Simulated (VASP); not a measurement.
Wanted: the native input for a VASP 6.6.1 run.

```
Task                   : single point
Functional             : PBEsol
Potentials or basis    : VASP PAW PBE potentials, release 64 (Mg, S)
Cutoff                 : 600 eV
k mesh                 : 6 × 4 × 6
Occupations            : gaussian, width 0.02 eV
Spin                   : no spin polarisation
Dipole correction      : no
Further INCAR settings : ALGO = Normal; EDIFF = 1e-06; NBANDS = 16
```

The structure of MgS lies in POSCAR:

```
MgS
1.0
    3.8420338394      0.0000000000      0.0000000000
    0.0000000000      5.4334563482      0.0000000000
    0.0000000000      0.0000000000      4.1240627720
Mg S
2 2
Direct
    0.0000000000      0.0000000000      0.0000000000
    0.5000000000      0.5000000000      0.4999970000
    0.5000000000      0.2500000000      0.0000000000
    0.0000000000      0.7500000000      0.4999970000
```

The input as run:

INCAR

```
PREC = Accurate
ENCUT = 600
EDIFF = 1E-6
ISMEAR = 0
SIGMA = 0.02
LREAL = False
LASPH = True
NELM = 120
ALGO = Normal
ISIF = 2
LWAVE = False
LCHARG = True
GGA = PS
LELF = True
LVHAR = True
NBANDS = 16
GGA_COMPAT = False
```

KPOINTS

```
regular mesh
0
Gamma
  6 4 6
```

Potentials or basis: VASP PAW PBE potentials, release 64 (Mg, S).

Command:

```sh
$ cat potpaw_PBE.64/Mg/POTCAR potpaw_PBE.64/S/POTCAR > POTCAR
$ mpirun -np 1 vasp_std > vasp.out
```

It gave:

| Property | Result |
| --- | --- |
| Pressure | 3.3 GPa |
| Largest force | 0.559 eV/Å |
| Band gap on the k mesh | 3.42 eV |

Caveat: the stress differs along the axes, from -1 to 7 GPa; the PAW data sets were made with another functional, which shifts forces and pressure a little.

Run time: 2 min on 1 thread of Intel Xeon 8481C, on a shared host, peak memory 0.26 GiB.
